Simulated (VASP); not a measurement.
Crystal: Li3Dy.

```xyz
4
Lattice="2.7762 0.0000 0.0000 0.0000 2.7762 0.0000 0.0000 0.0000 7.5075" Properties=species:S:1:pos:R:3 pbc="T T T"
Li    0.0000    0.0000    3.7538
Li    1.3881    1.3881    1.6976
Li    1.3881    1.3881    5.8099
Dy    0.0000    0.0000    0.0000
```

The cell was generated, and may not be a known phase.

```yaml
Program: VASP 6.6.1
Task: relaxation of cell and atoms
Functional: PBE
Potentials_or_basis: VASP PAW PBE potentials, release 64 (Li_sv, Dy_3), 4f in core
Cutoff: 750 eV
k_mesh: 6 × 6 × 2
Occupations: gaussian, width 0.1 eV
Spin: no spin polarisation
```

At the start: pressure 27.4 GPa; volume 14.47 Å³/atom.

Question: Where does the relaxation end?

Answer: Over 18 steps the energy falls by 739.6 meV/atom and the volume is 22.58 Å³/atom (+56.1 %); space group P4/mmm (No. 123, to 0.1 Å) before and after.

The path:
| step | energy change (eV) | largest force (eV/Å) | pressure (GPa) | volume (Å³) |
| --- | --- | --- | --- | --- |
| 1 | 0.0000 | 2.3725 | 27.42 | 57.86 |
| 2 | -2.4396 | 0.8976 | 5.48 | 81.17 |
| 3 | -2.7315 | 0.5252 | 1.20 | 92.45 |
| 4 | -2.7679 | 0.3959 | -0.16 | 97.79 |
| 5 | -2.7694 | 0.3721 | -0.40 | 98.87 |
| 6 | -2.7870 | 0.3517 | -0.33 | 98.03 |
| 7 | -2.8331 | 0.2936 | -0.08 | 95.54 |
| 8 | -2.8933 | 0.1687 | 0.56 | 90.67 |
| 9 | -2.8464 | 0.1989 | 2.69 | 81.31 |
| 10 | -2.9037 | 0.1117 | 1.06 | 88.03 |
| 11 | -2.9281 | 0.0505 | 0.53 | 89.33 |
| 12 | -2.9451 | 0.0595 | -0.30 | 91.61 |
| 13 | -2.9504 | 0.0576 | -0.18 | 90.96 |
| 14 | -2.9553 | 0.0575 | 0.06 | 89.84 |
| 15 | -2.9558 | 0.0571 | 0.18 | 89.32 |
| 16 | -2.9573 | 0.0500 | 0.03 | 90.00 |
| 17 | -2.9578 | 0.0436 | -0.11 | 90.62 |
| 18 | -2.9585 | 0.0243 | -0.01 | 90.34 |

Final structure:
```
Li Dy
1.0
     3.45111    0.00000    0.00000
     0.00000    3.45111    0.00000
     0.00000    0.00000    7.58493
Li Dy
3 1
Direct
  0.00000 0.00000 0.50000
  0.50000 0.50000 0.29147
  0.50000 0.50000 0.70853
  0.00000 0.00000 0.00000
```

Caveat: the k points lie up to 0.41 Å⁻¹ apart in the final cell, too coarse for converged energies and pressures of a metal; the volume moved by over 15 % at a fixed basis, so the end points are rough.

The PBE cell relaxation behind this (4 atoms in its input) took 2.9 min of wall time on one MPI rank of Intel Xeon 6975P-C (Granite Rapids). Command: `mpirun -np 1 vasp_std > vasp.out`. The host was shared with other jobs.
